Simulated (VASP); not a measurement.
Set up this calculation in VASP 6.6.1, as the native input.

- Task: single point
- Functional: PBE
- Potentials or basis: VASP PAW PBE potentials, release 64 (Ba_sv, S)
- Cutoff: 500 eV
- k mesh: 8 × 8 × 8
- Occupations: gaussian, width 0.02 eV
- Spin: no spin polarisation
- Dipole correction: no
- Further INCAR settings: ALGO = Normal; EDIFF = 1e-06; NBANDS = 15

The structure of BaS lies in POSCAR:

```
BaS
1.0
    0.0000000000      3.2142589543      3.2142589543
    3.2142589543      0.0000000000      3.2142589543
    3.2142589543      3.2142589543      0.0000000000
Ba S
1 1
Direct
    0.0000000000      0.0000000000      0.0000000000
    0.5000000000      0.5000000000      0.5000000000
```

The input as run:

INCAR

```
PREC = Accurate ; ENCUT = 500
EDIFF = 1E-6 ; ISMEAR = 0
SIGMA = 0.02 ; LREAL = F
LASPH = T ; NELM = 120
ALGO = Normal ; ISIF = 2
LWAVE = F ; LCHARG = F
GGA = PE ; NBANDS = 15
GGA_COMPAT = F
```

KPOINTS

```
regular mesh
0
Gamma
  8 8 8
```

Potentials or basis: VASP PAW PBE potentials, release 64 (Ba_sv, S).

Command:

```sh
$ cat potpaw_PBE.64/Ba_sv/POTCAR potpaw_PBE.64/S/POTCAR > POTCAR
$ mpirun -np 1 vasp_std > vasp.out
```

Results of the run:

```yaml
Pressure: 0.5 GPa
Band_gap_on_the_k_mesh: 2.14 eV (least direct gap 2.29 eV)
```

Caveat: spin-orbit coupling is left out, which moves the levels of the heavy elements.

It took 19 s on 1 thread of Intel(R) Xeon(R) Platinum 8488C (Sapphire Rapids) (shared host), peak memory 0.21 GiB.
